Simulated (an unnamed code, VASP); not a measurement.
Mg: VASP beside the unnamed code

```
Mg
1.0
     3.02015    0.00000    0.00000
     0.00000    3.02015    0.00000
     0.00000    0.00000    3.02161
Mg
1
Direct
  0.00000 0.00000 0.00000
```

Alike in both runs: functional PBE; k mesh 18 × 18 × 18; occupations gaussian, width 0.1 eV; no spin polarisation.

The unnamed code relaxed the structure, and its values are those at the end. VASP's run is a single point on that final structure, the one shown.

```csv
,VASP,unnamed code
version,VASP 6.6.1,unnamed code
potentials or method,"VASP PAW PBE potentials, release 64 (Mg)","scalar-relativistic, plane waves, PAW"
plane-wave cutoff (eV),520,420
valence electrons in the cell,2,10
```

```csv
,VASP,unnamed code,unnamed code less VASP
gap on the k mesh at the Fermi level (eV),none,none,-
pressure (GPa),-0.1,0.0,+0.06
```

A gap of «none» marks a metal or a gap that the smearing closes. VASP's potentials hold 2 valence electrons a cell and the unnamed code's 10, so a difference there can come from the potentials and not from the codes.
